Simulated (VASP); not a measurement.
# PbS (Fm-3m) in VASP: single point with LDA

Aim: the single point of PbS with LDA.

Program: VASP 6.6.1. These are calculated values, not measurements. Logs are shortened: lines on timing, memory, paths and dates and some standing lists are left out, and cuts for length are marked.

### 1 The cell of the first run

The structure is cubic, space group Fm-3m (No. 225). The conventional cell has a = 5.846 Å, b = 5.846 Å, c = 5.846 Å, α = 90.00°, β = 90.00°, γ = 90.00°. Pb (site symmetry m-3m) has 6 S at 2.92 Å within 3.8 Å. Within 3.8 Å of S (site symmetry m-3m) lie 6 Pb at 2.92 Å.

### 2 Single point, LDA

INCAR

```
  PREC = Accurate
  ENCUT = 500
  EDIFF = 1E-6
  ISMEAR = 0
  SIGMA = 0.01
  LREAL = False
  LASPH = True
  NELM = 120
  ALGO = Normal
  ISIF = 2
  LWAVE = False
  LCHARG = False
  NBANDS = 17
  GGA_COMPAT = False
```

KPOINTS

```
Automatic mesh
0
Gamma
  10 10 10
```

POSCAR

```
PbS
1.0
    0.0000000000      2.9230646699      2.9230646699
    2.9230646699      0.0000000000      2.9230646699
    2.9230646699      2.9230646699      0.0000000000
Pb S
1 1
Direct
    0.0000000000      0.0000000000      0.0000000000
    0.5000000000      0.5000000000      0.5000000000
```

Potentials or basis: VASP PAW LDA potentials, release 64 (Pb_d, S).

Launch:

```bash
> cat potpaw_LDA.64/Pb_d/POTCAR potpaw_LDA.64/S/POTCAR > POTCAR
> mpirun -np 1 vasp_std > vasp.out
```

OUTCAR:

```text
PREC = Accurate
   ENCUT = 500
   EDIFF = 1E-6
   ISMEAR = 0
   LREAL = False
   LASPH = True
   NELM = 120
   ISIF = 2

 ion  position               nearest neighbor table
   1  0.000  0.000  0.000-   2 2.92   2 2.92   2 2.92   2 2.92   2 2.92   2 2.92
   2  0.500  0.500  0.500-   1 2.92   1 2.92   1 2.92   1 2.92   1 2.92   1 2.92

  LATTYP: Found a face centered cubic cell.
 ALAT       =     5.8461293398

  Lattice vectors:

 A1 = (   0.0000000000,   2.9230646699,   2.9230646699)
 A2 = (   2.9230646699,   0.0000000000,   2.9230646699)
 A3 = (   2.9230646699,   2.9230646699,   0.0000000000)

Analysis of symmetry for initial positions (statically):
=====================================================================
 Subroutine PRICEL returns:
 Original cell was already a primitive cell.

 Routine SETGRP: Setting up the symmetry group for a
 face centered cubic supercell.

 Subroutine GETGRP returns: Found 48 space group operations
 (whereof 48 operations were pure point group operations)
 out of a pool of 48 trial point group operations.

The static configuration has the point symmetry O_h .

Analysis of symmetry for dynamics (positions and initial velocities):
=====================================================================
 Subroutine PRICEL returns:
 Original cell was already a primitive cell.

 Routine SETGRP: Setting up the symmetry group for a
 face centered cubic supercell.

 Subroutine GETGRP returns: Found 48 space group operations
 (whereof 48 operations were pure point group operations)
 out of a pool of 48 trial point group operations.

The dynamic configuration has the point symmetry O_h .

 Subroutine INISYM returns: Found 48 space group operations
 (whereof 48 operations are pure point group operations),
 and found     1 'primitive' translations

----------------------------------------------------------------------------------------

                                     Primitive cell

  volume of cell :      49.9511

  direct lattice vectors                    reciprocal lattice vectors
     0.000000000  2.923064670  2.923064670    -0.171053349  0.171053349  0.171053349
     2.923064670  0.000000000  2.923064670     0.171053349 -0.171053349  0.171053349
     2.923064670  2.923064670  0.000000000     0.171053349  0.171053349 -0.171053349

  length of vectors
     4.133837700  4.133837700  4.133837700     0.296273091  0.296273091  0.296273091

  position of ions in fractional coordinates (direct lattice)
     0.000000000  0.000000000  0.000000000
     0.500000000  0.500000000  0.500000000

  ion indices of the primitive-cell ions
   primitive index   ion index
                 1           1
                 2           2

----------------------------------------------------------------------------------------

 KPOINTS: Automatic mesh

Automatic generation of k-mesh.
 Grid dimensions read from file:
 generate k-points for:   10   10   10

 Generating k-lattice:

  Cartesian coordinates                     Fractional coordinates (reciprocal lattice)
    -0.017105335  0.017105335  0.017105335     0.100000000  0.000000000  0.000000000
     0.017105335 -0.017105335  0.017105335     0.000000000  0.100000000  0.000000000
     0.017105335  0.017105335 -0.017105335     0.000000000  0.000000000  0.100000000

  Length of vectors
     0.029627309  0.029627309  0.029627309

  Shift w.r.t. Gamma in fractional coordinates (k-lattice)
     0.000000000  0.000000000  0.000000000

 Subroutine IBZKPT returns following result:
 ===========================================

 Found     47 irreducible k-points:

 Following reciprocal coordinates:
            Coordinates               Weight
  0.000000  0.000000  0.000000      1.000000
  0.100000  0.000000  0.000000      8.000000
  0.200000  0.000000  0.000000      8.000000
  0.300000  0.000000  0.000000      8.000000
  0.400000  0.000000  0.000000      8.000000
  0.500000  0.000000  0.000000      4.000000
[... 16 lines left out ...]
  0.300000  0.300000  0.000000      6.000000
  0.400000  0.300000  0.000000     24.000000
 [... further k-points ...]
   k-points           NKPTS =     47   k-points in BZ     NKDIM =     47   number of bands    NBANDS=     17
   number of dos      NEDOS =    301   number of ions     NIONS =      2
   total plane-waves  NPLWV =  27000
   dimension x,y,z NGX =    30 NGY =   30 NGZ =   30
   dimension x,y,z NGXF=    60 NGYF=   60 NGZF=   60
   ions per type =               1   1
   NGX,Y,Z   is equivalent  to a cutoff of  12.06, 12.06, 12.06 a.u.
   NGXF,Y,Z  is equivalent  to a cutoff of  24.13, 24.13, 24.13 a.u.
 SYSTEM =  unknown system
   PREC   = accura    normal or accurate (medium, high low for compatibility)
   ISTART =      0    job   : 0-new  1-cont  2-samecut
   ICHARG =      2    charge: 1-file 2-atom 10-const
   ISPIN  =      1    spin polarized calculation?
   LNONCOLLINEAR =      F non collinear calculations
   LSORBIT =      F    spin-orbit coupling
   LASPH  =      T    aspherical Exc in radial PAW
   ENCUT  =  500.0 eV  36.75 Ry    6.06 a.u.   7.54  7.54  7.54*2*pi/ulx,y,z
   NELM   =    120;   NELMIN=  2; NELMDL= -5     # of ELM steps
   EDIFF  = 0.1E-05   stopping-criterion for ELM
   LREAL  =      F    real-space projection
   EDIFFG = 0.1E-04   stopping-criterion for IOM
   NSW    =      0    number of steps for IOM
   IBRION =     -1    ionic relax: 0-MD 1-quasi-New 2-CG
   NFREE  =      0    steps in history (QN), initial steepest desc. (CG)
   ISIF   =      2    stress and relaxation
   ISYM   =      2    0-nonsym 1-usesym 2-fastsym
   POTIM  = 0.5000    time-step for ionic-motion
   TEBEG  =    0.0;   TEEND  =   0.0 temperature during run
   PSTRESS=    0.0 pullay stress
   NELECT =      20.0000    total number of electrons
   NUPDOWN=      -1.0000    fix difference up-down
   EMIN   =  10.00;   EMAX   =-10.00  energy-range for DOS
   EFERMI =   0.00;   METHOD = LEGACY
   ISMEAR =     0;   SIGMA  =   0.01  broadening in eV -4-tet -1-fermi 0-gaus
   EFERMI_NEDOS =   21; number of points for ismear=-14 and -15
   IALGO  =     38    algorithm
   IMIX   =      4    mixing-type and parameters
     AMIX     =   0.40;   BMIX     =  1.00
     AMIX_MAG =   1.60;   BMIX_MAG =  1.00
  volume/ion in A,a.u.               =      24.98       168.54
  Fermi-wavevector in a.u.,A,eV,Ry     =   1.206618  2.280177 19.809084  1.455927
  Thomas-Fermi vector in A             =   2.342280
   LORBIT       =      0    0 simple, 1 ext, 2 COOP (PROOUT), +10 PAW based schemes
   GGA     = CA    functional components
   LHFCALC =     F    Hartree Fock is set to
   AEXX    =    0.0000 exact exchange contribution
   IVDW    =     0    specifies the selected vdW correction
   LEPSILON=     F    determine dielectric tensor
   LRPA    =     F    only Hartree local field effects (RPA)
 non-spin polarized calculation
 Gauss-broadening in eV      SIGMA  =   0.01
  energy-cutoff  :      500.00
  volume of cell :       49.95
 maximum number of plane-waves:      1295
   NGX = 15   NGY = 15   NGZ = 15

 number of electron      19.9999997 magnetization

 Free energy of the ion-electron system (eV)
  ---------------------------------------------------
  ext. energy  EPLUGINS =         0.00000000
  ---------------------------------------------------
  free energy    TOTEN  =        -9.99824843 eV

  energy without entropy =       -9.99824739  energy(sigma->0) =       -9.99824791

 E-fermi :   6.2628     XC(G=0): -10.2287

 val. band max:        6.2433740695   @ k =   0.5000   0.0000   0.0000
 cond. band min:       6.2821827141   @ k =   0.5000   0.0000   0.0000
 fundamental gap:      0.0388086446
 Fermi energy:         6.2627783947

 k-point     1 :       0.0000    0.0000    0.0000
  band No.  band energies     occupation
      1     -10.6713      2.00000
      2     -10.6713      2.00000
      3     -10.6713      2.00000
      4     -10.6637      2.00000
      5     -10.6637      2.00000
      6      -7.7887      2.00000
[... 9 lines left out ...]
     16      12.7216      0.00000
     17      14.4904      0.00000

 k-point     2 :       0.1000    0.0000    0.0000
  band No.  band energies     occupation
      1     -10.6709      2.00000
      2     -10.6703      2.00000
      3     -10.6703      2.00000
      4     -10.6632      2.00000
      5     -10.6632      2.00000
      6      -7.6949      2.00000
[... 9 lines left out ...]
     16      12.9912      0.00000
     17      15.4157      0.00000

 k-point     3 :       0.2000    0.0000    0.0000
  band No.  band energies     occupation
      1     -10.6785      2.00000
      2     -10.6785      2.00000
      3     -10.6700      2.00000
      4     -10.6506      2.00000
      5     -10.6506      2.00000
      6      -7.4243      2.00000
[... 9 lines left out ...]
     16      13.5837      0.00000
     17      17.4443      0.00000

 k-point     4 :       0.3000    0.0000    0.0000
  band No.  band energies     occupation
      1     -10.6900      2.00000
      2     -10.6900      2.00000
      3     -10.6695      2.00000
      4     -10.6336      2.00000
      5     -10.6336      2.00000
      6      -7.0191      2.00000
[... 9 lines left out ...]
     16      14.4509      0.00000
     17      18.6409      0.00000
[... 343 lines left out ...]
      1     -10.6998      2.00000
      2     -10.6859      2.00000
      3     -10.6642      2.00000
      4     -10.6439      2.00000
      5     -10.6326      2.00000
      6      -6.8679      2.00000
[... 9 lines left out ...]
     16      16.0334      0.00000
     17      16.4385      0.00000

 k-point    23 :       0.3000    0.3000    0.0000
  band No.  band energies     occupation
      1     -10.7717      2.00000
      2     -10.6924      2.00000
      3     -10.6433      2.00000
      4     -10.6236      2.00000
      5     -10.6236      2.00000
      6      -6.7124      2.00000
[... 9 lines left out ...]
     16      16.8670      0.00000
     17      17.0579      0.00000

 k-point    24 :       0.4000    0.3000    0.0000
  band No.  band energies     occupation
      1     -10.7975      2.00000
      2     -10.6925      2.00000
      3     -10.6455      2.00000
      4     -10.6159      2.00000
      5     -10.6112      2.00000
      6      -6.3733      2.00000
[... 9 lines left out ...]
     16      17.2425      0.00000
     17      17.8162      0.00000

 [... further k-points ...]

------------------------ aborting loop because EDIFF is reached ----------------------------------------

  FORCE on cell =-STRESS in cart. coord.  units (eV):
  Direction    XX          YY          ZZ          XY          YZ          ZX
  --------------------------------------------------------------------------------------
  -------------------------------------------------------------------------------------
  Total        0.0178305      0.0178305      0.0178305      0.0000000     -0.0000000      0.0000000
  in kB        0.5719112      0.5719112      0.5719112      0.0000000     -0.0000000      0.0000000
  external PRESSURE =       0.5719112 kB  Pullay stress =       0.0000000 kB

 VOLUME and BASIS-vectors are now :
 -----------------------------------------------------------------------------
  energy-cutoff  :      500.00
  volume of cell :       49.95
      direct lattice vectors                 reciprocal lattice vectors
     0.000000000  2.923064670  2.923064670    -0.171053349  0.171053349  0.171053349
     2.923064670  0.000000000  2.923064670     0.171053349 -0.171053349  0.171053349
     2.923064670  2.923064670  0.000000000     0.171053349  0.171053349 -0.171053349

 POSITION                                       TOTAL-FORCE (eV/Angst)
 -----------------------------------------------------------------------------------
      0.00000      0.00000      0.00000        -0.000000     -0.000000     -0.000000
      2.92306      2.92306      2.92306         0.000000      0.000000      0.000000
 -----------------------------------------------------------------------------------
    total drift:                               -0.000000      0.000000      0.000000

  FREE ENERGIE OF THE ION-ELECTRON SYSTEM (eV)
  ---------------------------------------------------
  free  energy   TOTEN  =        -9.9982484321 eV

  energy  without entropy=       -9.9982473867  energy(sigma->0) =       -9.99824791
```

Run time: 30 s. Hardware: 1 thread of Intel Xeon 8481C, shared host; peak memory 0.17 GiB.

Results:

- Free energy: -9.9982 eV
- Pressure: 0.1 GPa
- Band gap on the k mesh: 0.04 eV

Caveat: spin-orbit coupling is left out, which moves the levels of the heavy elements.
